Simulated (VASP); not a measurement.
Here is a VASP 6.6.1 calculation.

Contents of INCAR:

```
  ALGO = Normal
  EDIFF = 1E-6
  ENCUT = 500
  GGA = PE
  GGA_COMPAT = F
  ISIF = 2
  ISMEAR = 0
  LASPH = T
  LCHARG = T
  LELF = T
  LREAL = F
  LVHAR = T
  LWAVE = F
  NBANDS = 28
  NELM = 120
  PREC = Accurate
  SIGMA = 0.2
```

KPOINTS

```
k-points
0
Gamma
  4 4 3
```

The input POSCAR:

```
Ga2As3
1.0
    4.5858609773      0.0000000000      0.0000000000
    0.0000000000      4.5858609773      0.0000000000
    0.0000000000      0.0000000000      5.4674369585
Ga As
2 3
Direct
    0.0000000000      0.0000000000      0.7159290532
    0.5000000000      0.5000000000      0.3259916256
    0.5000000000      0.0000000000      0.9856561827
    0.0000000000      0.5000000000      0.9856561827
    0.0000000000      0.0000000000      0.2567668759
```

Potentials or basis: VASP PAW PBE potentials, release 64 (Ga_d, As).

Run with:

```bash
$ cat potpaw_PBE.64/Ga_d/POTCAR potpaw_PBE.64/As/POTCAR > POTCAR
$ mpirun -np 1 vasp_std > vasp.out
```

(1) Predict the band gap on the k mesh.

(2) What does it give for the pressure?

(3) Predict the largest force.

Answers

(1) zero (an odd number of electrons rules out a gap without spin polarisation).

(2) 0.4 GPa.

(3) 0.010 eV/Å.

Caveat: the k points lie up to 0.38 Å⁻¹ apart, too coarse for converged energies and pressures of a metal; an odd number of electrons without spin polarisation forces a metal; a magnetic or distorted state may lie lower.

The PBE single point behind this (5 atoms in its input) took 19 s (wall time) on one MPI rank of Intel Xeon 8481C. The host was shared with other jobs, which can slow a run.
